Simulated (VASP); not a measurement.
Input of a VASP 6.6.1 run:

The input INCAR:

```
ALGO = Normal
EDIFF = 1E-6
ENCUT = 750
GGA = CA
GGA_COMPAT = F
ISIF = 2
ISMEAR = -1
LASPH = T
LCHARG = F
LREAL = F
LWAVE = F
NBANDS = 18
NELM = 120
PREC = Accurate
SIGMA = 0.05
```

The input KPOINTS:

```
k-points
0
Gamma
  5 5 5
```

File POSCAR:

```
Li3Au
1.0
    3.4363101582      0.0000000000      0.0000000000
    0.0000000000      3.4363101582      0.0000000000
    0.0000000000      0.0000000000      3.4363101582
Au Li
1 3
Direct
    0.0000000000      0.0000000000      0.0000000000
    0.0000000000      0.5000000000      0.5000000000
    0.5000000000      0.0000000000      0.5000000000
    0.5000000000      0.5000000000      0.0000000000
```

Potentials or basis: VASP PAW LDA potentials, release 64 (Au, Li_sv).

Command:

```sh
$ cat potpaw_LDA.64/Au/POTCAR potpaw_LDA.64/Li_sv/POTCAR > POTCAR
$ mpirun -np 1 vasp_std > vasp.out
```

Question: What does it give for the band gap on the k mesh?

Answer: Zero (bands 10 and 11 overlap by 1.94 eV).

Question: Estimate the pressure.

Answer: 29.9 GPa.

Caveat: the k points lie up to 0.37 Å⁻¹ apart, too coarse for converged energies and pressures of a metal; spin-orbit coupling is left out, which moves the levels of the heavy elements.

Run time: the LDA single point behind this (4 atoms in its input) took 7.4 s of wall time on one MPI rank of Intel Xeon 8481C. The host was shared with other jobs, which can slow a run.
